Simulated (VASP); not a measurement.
Input of a VASP 6.6.1 run:

The input POSCAR:

```
SnTe3
1.0
    0.0000000000      3.8428213857      3.8428213857
    3.8428213857      0.0000000000      3.8428213857
    3.8428213857      3.8428213857      0.0000000000
Sn Te
1 3
Direct
    0.0000000000      0.0000000000      0.0000000000
    0.5000000000      0.5000000000      0.5000000000
    0.2500000000      0.2500000000      0.2500000000
    0.7500000000      0.7500000000      0.7500000000
```

File INCAR.step1:

```
  ALGO = Normal
  EDIFF = 1E-5
  ENCUT = 550
  GGA = PE
  GGA_COMPAT = False
  ISMEAR = -1
  LASPH = True
  LCHARG = False
  LREAL = False
  LWAVE = True
  NBANDS = 24
  NELM = 120
  PREC = Accurate
  SIGMA = 0.02
```

File INCAR.step2:

```
  ALGO = Normal
  EDIFF = 1E-6
  ENCUT = 550
  GGA_COMPAT = False
  ISIF = 2
  ISMEAR = -1
  ISTART = 1
  LASPH = True
  LCHARG = True
  LELF = True
  LMIXTAU = True
  LREAL = False
  LVHAR = True
  LWAVE = False
  METAGGA = R2SCAN
  NBANDS = 24
  NELM = 120
  PREC = Accurate
  SIGMA = 0.02
```

Contents of KPOINTS:

```
k-points
0
Gamma
  5 5 5
```

Potentials or basis: VASP PAW PBE potentials, release 64 (Sn_d, Te).

Run with:

```sh
$ cat potpaw_PBE.64/Sn_d/POTCAR potpaw_PBE.64/Te/POTCAR > POTCAR
$ cp INCAR.step1 INCAR
$ mpirun -np 1 vasp_std > vasp.out
$ cp INCAR.step2 INCAR
$ mpirun -np 1 vasp_std > vasp.out
```

Estimate the pressure.

0.6 GPa.

Caveat: the PAW data sets were made with another functional, which shifts forces and pressure a little.

Time and hardware: the r2SCAN single point behind this (4 atoms in its input) needed 3 min of wall time on one MPI rank of Intel Xeon 8481C. The host was shared with other jobs.
